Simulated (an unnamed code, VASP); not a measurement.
# Ag in VASP and in the unnamed code

```
CELL_PARAMETERS angstrom
-2.86706 0.00000 0.00000
0.00000 0.00000 -4.69071
0.00000 -4.96590 0.00000
ATOMIC_POSITIONS crystal
Ag 0.50000 0.75000 0.16667
Ag 0.00000 0.75000 0.66667
Ag 0.00000 0.25000 0.33333
Ag 0.50000 0.25000 0.83333
```

Alike in both runs: task single point; functional PBEsol; k mesh 20 × 14 × 12; occupations gaussian, width 0.15 eV; no spin polarisation.

```csv
,VASP,unnamed code
version,VASP 6.6.1,unnamed code
potentials or method,"VASP PAW PBE potentials, release 64 (Ag)","scalar-relativistic, plane waves, PAW"
plane-wave cutoff (eV),500,420
valence electrons in the cell,44,76
```

The unnamed code gave:

```
gap on the k mesh at the Fermi level (eV)                     : none
pressure (GPa)                                                : -0.1
traceless stress, the component that is largest in VASP (GPa) : 0.35
```

Q: Which values does VASP return?

A: gap on the k mesh at the Fermi level (eV): none; pressure (GPa): -0.2; traceless stress, the component that is largest in VASP (GPa): 0.34.

VASP's potentials were made for PBE, not for PBEsol. A gap of «none» marks a metal or a gap that the smearing closes. VASP's potentials hold 44 valence electrons a cell and the unnamed code's 76, so a difference there can come from the potentials and not from the codes.

Time and hardware:

- unnamed code: 52 s of wall time on 2 threads of an Arm Neoverse V1, started by `dft run input.yaml --threads 2 --pin off --max-ram 5120MiB --backend cpu --events-out ev --progress --plain --runs-dir out`.

Each time is that of a single run on a host shared with other jobs, which can slow it. A time includes anything else that the run computed. The unnamed code was a development build. These times show the scale of the cost.
